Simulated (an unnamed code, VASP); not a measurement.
# TiO2: VASP beside the unnamed code

File POSCAR:

```
TiO2
1.0
    2.9682645463      0.0000000000      0.0000000000
    0.0002080834      4.7076067549      0.0000000000
    1.4835696211      0.2423534620      7.0834647979
Ti O
3 6
Direct
    0.0033718700      0.0003888100      0.0007031900
    0.3446402100      0.4802596500      0.3169598700
    0.6617081400      0.5204743600      0.6844963600
    0.4400381600      0.1854376900      0.1285388000
    0.7779263400      0.2977287500      0.4518780700
    0.1012362400      0.3089534200      0.8062432200
    0.9064972100      0.6918369900      0.1951715700
    0.2294071500      0.7030072800      0.5495147300
    0.5680256700      0.8153000600      0.8728271800
```

INCAR.step1

```
SYSTEM = TiO2
PREC = Accurate ; ENCUT = 600
ISMEAR = -1 ; SIGMA = 0.05
LREAL = .FALSE. ; LASPH = .TRUE.
NELM = 60 ; GGA = PE
ALGO = Normal ; EDIFF = 1E-4
LWAVE = .TRUE. ; LCHARG = .FALSE.
KPAR = 4
```

INCAR.step2

```
SYSTEM = TiO2
PREC = Accurate ; ENCUT = 600
EDIFF = 1E-6 ; ISMEAR = -1
SIGMA = 0.05 ; LREAL = .FALSE.
LASPH = .TRUE. ; NELM = 60
ALGO = Normal ; ISIF = 3
LWAVE = .FALSE. ; LCHARG = .FALSE.
METAGGA = R2SCAN ; LMIXTAU = .TRUE.
IBRION = 2 ; NSW = 60
EDIFFG = -0.01 ; ISTART = 1
KPAR = 4
```

KPOINTS

```
regular mesh
0
G
  9 6 4
  0 0 0
```

input.yaml

```yaml
crystal:
  lattice:
    - [2.9682645463, 0.0, 0.0]
    - [0.0002080834, 4.7076067549, 0.0]
    - [1.4835696211, 0.242353462, 7.0834647979]
  atoms:
    - { symbol: Ti, position: [0.00337187, 0.00038881, 0.00070319] }
    - { symbol: Ti, position: [0.34464021, 0.48025965, 0.31695987] }
    - { symbol: Ti, position: [0.66170814, 0.52047436, 0.68449636] }
    - { symbol: O, position: [0.44003816, 0.18543769, 0.1285388] }
    - { symbol: O, position: [0.77792634, 0.29772875, 0.45187807] }
    - { symbol: O, position: [0.10123624, 0.30895342, 0.80624322] }
    - { symbol: O, position: [0.90649721, 0.69183699, 0.19517157] }
    - { symbol: O, position: [0.22940715, 0.70300728, 0.54951473] }
    - { symbol: O, position: [0.56802567, 0.81530006, 0.87282718] }
hamiltonian:
  xc: r2scan
  pseudopotentials: { kind: paw }
kpoints:
  mp_grid: { grid: [9, 6, 4] }
scf:
  occupations: { method: fermi_dirac, width: 0.05 }
output:
  forces: true
  stress: true
  eigenvalues: true
relax:
  f_tol: 0.01
  max_steps: 40
  cell: { stress_tol: 0.05 }
```

Alike in both runs: task relaxation of cell and atoms; functional r2SCAN; k mesh 9 × 6 × 4; occupations fermi-dirac, width 0.05 eV; no spin polarisation.

|  | VASP | unnamed code |
| --- | --- | --- |
| version | VASP 6.6.1 | unnamed code |
| potentials or method | VASP PAW PBE potentials, release 64 (Ti_sv, O) | unnamed-code PAW |
| plane-wave cutoff (eV) | 600 | 500 |
| valence electrons in the cell | 72 | 72 |

The unnamed code gave:

- gap on the k mesh at the Fermi level, each at its own relaxed structure (eV): 2.64
- relaxed volume (Å³/atom): 10.96
- relaxed length of the cell vector where the two differ most in proportion (Å): 2.963

Question: Which values does VASP return?

Answer: gap on the k mesh at the Fermi level, each at its own relaxed structure (eV): 2.64; relaxed volume (Å³/atom): 11.00; relaxed length of the cell vector where the two differ most in proportion (Å): 2.969.

VASP's potentials were made for PBE, not for r2SCAN.

Noted on the unnamed code's run: odd divisions of the mesh miss points on the zone boundary, where band edges often lie, so the gap on the mesh can be too wide; the plane-wave basis is chosen anew once the cell has moved, so the energies of steps on either side of that aren't comparable.

Cost of the runs:

|  | VASP | unnamed code |
| --- | --- | --- |
| wall time | not given | 207 s |
| run on | 4 cores (one MPI rank each) | 4 threads |
| processor | Intel Xeon 6975P-C (Granite Rapids) | Arm Neoverse V1 |
| launch command | `mpirun -np 4 vasp_std > vasp.out` | `dft run input.yaml --threads 4 --pin off --max-ram 11264MiB --backend cpu --events-out ev --progress --plain --runs-dir out` |

Each time is that of a single run on a shared host, so it is rough. The unnamed code's time covers its whole relaxation, of 7 steps. The unnamed code was a development build. These times show the scale of the cost.
